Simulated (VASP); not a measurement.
ZrO2:

```xyz
3
Lattice="0.0000 2.5447 2.5447 2.5447 0.0000 2.5447 2.5447 2.5447 0.0000" Properties=species:S:1:pos:R:3 pbc="T T T"
Zr    0.0000    0.0000    0.0000
O     1.2724    1.2724    1.2724
O     3.8171    3.8171    3.8171
```

Base run:

```yaml
Program: VASP 6.6.1
Functional: PBE
Potentials_or_basis: VASP PAW PBE potentials, release 64 (Zr_sv, O)
Cutoff: 600 eV
k_mesh: 6 × 6 × 6
Occupations: gaussian, width 0.01 eV
Spin: no spin polarisation
```

Its results: band gap on the k mesh 3.35 eV (least direct gap 3.80 eV); pressure 3.9 GPa.

Q: The run is repeated on the same cell with these changes: functional from PBE to r2SCAN; cutoff from 600 eV to 660 eV. What comes out?

A: Band gap on the k mesh 3.87 eV (least direct gap 4.28 eV); pressure 0.0 GPa.

Caveats: the cell stands under pressure (at least some runs); the PAW data sets were made with another functional, which shifts forces and pressure a little (at least some runs).

A k mesh can miss the band edges.

Wall times with 3 atoms in the input: PBE single point, 18 s; r2SCAN single point, 62 s. They ran on one MPI rank of Intel Xeon Platinum 8375C (Ice Lake). Launch command: `mpirun -np 1 vasp_std > vasp.out`. This isn't a like-for-like benchmark. The hosts were shared with other jobs, which can slow a run.
